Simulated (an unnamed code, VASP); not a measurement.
ReO2F2: VASP beside the unnamed code

File INCAR:

```
SYSTEM = ReO2F2
ALGO = Normal ; EDIFF = 1E-6
ENCUT = 520 ; GGA = PE
GGA_COMPAT = .False. ; ISIF = 2
ISMEAR = 0 ; LASPH = .True.
LCHARG = .False. ; LMAXMIX = 4
LNONCOLLINEAR = .True. ; LORBIT = 11
LORBMOM = .True. ; LREAL = .False.
LSORBIT = .True. ; LWAVE = .False.
MAGMOM = 0 0 1 0 0 0 0 0 0 0 0 0 0 0 0 ; NBANDS = 56
NELM = 200 ; NELMDL = -8
PREC = Accurate ; SIGMA = 0.01
```

Contents of KPOINTS:

```
k-points
0
Gamma
  1 1 1
  0 0 0
```

POSCAR

```
ReO2F2
1.0
   11.0000000000      0.0000000000      0.0000000000
    0.0000000000     11.0000000000      0.0000000000
    0.0000000000      0.0000000000     11.3200000000
Re O F
1 2 2
Direct
    0.5000790900      0.5000790900      0.5201475300
    0.5910663600      0.5910663600      0.6024805700
    0.4090909100      0.4090909100      0.6024805700
    0.5809545500      0.4192036400      0.3975265000
    0.4192036400      0.5809545500      0.3975265000
```

Input for the unnamed code:

```yaml
crystal:
  lattice:
    - [11.0, 0.0, 0.0]
    - [0.0, 11.0, 0.0]
    - [0.0, 0.0, 11.32]
  atoms:
    - { symbol: Re, position: [0.50007909, 0.50007909, 0.52014753], spin: 1.0, spin_axis: [0.0, 0.0, 1.0] }
    - { symbol: O, position: [0.59106636, 0.59106636, 0.60248057] }
    - { symbol: O, position: [0.40909091, 0.40909091, 0.60248057] }
    - { symbol: F, position: [0.58095455, 0.41920364, 0.3975265] }
    - { symbol: F, position: [0.41920364, 0.58095455, 0.3975265] }
basis:
  ecutwfc: 420
  ecutrho_ratio: 4
kpoints:
  mp_grid: { grid: [1, 1, 1] }
hamiltonian:
  xc: pbe
scf:
  occupations: { method: gaussian, width: 0.01 }
output:
  forces: true
  eigenvalues: true
  populations: true
  write_density: true
  write_potential: true
  elf: true
  volumetric_format: npy
magnetization:
  noncollinear: true
  spin_orbit: true
```

Alike in both runs: task single point; functional PBE; k mesh 1 × 1 × 1; occupations gaussian, width 0.01 eV; non-collinear spin, spin-orbit coupling.

|  | VASP | unnamed code |
| --- | --- | --- |
| version | VASP 6.6.1 | unnamed code |
| potentials or method | VASP PAW PBE potentials, release 64 (Re_sv_GW, O, F) | plane waves, PAW |
| plane-wave cutoff (eV) | 520 | 420 |
| valence electrons in the cell | 41 | 41 |

The unnamed code gave:

| Item | Value |
| --- | --- |
| rms of the force components (eV/Å) | 0.080 |
| net moment per atom (μB) | 0.20 |

Task: Which values does VASP return?

Result: rms of the force components (eV/Å): 0.225; net moment per atom (μB): 0.20.

Atom by atom the forces differ by 0.155 eV/Å (rms over components). One of these differences is far larger than is usual between the two programs; its cause wasn't traced. The functional is the same, so the differences come from potentials, cutoffs and numerics. The unnamed code's warnings: structure snapped to symmetry, xc potential rough in thin density.

How long it took:

- unnamed code: 83 s of wall time on 2 threads of an Arm Neoverse V2, started by `dft run input.yaml --threads 2 --pin off --max-ram 5120MiB --backend cpu --events-out ev --progress --plain --runs-dir out`.

Each time is that of a single run on a shared host, so it is rough. A run may also have computed things that aren't shown. The unnamed code was a development build. These times show the scale of the cost.
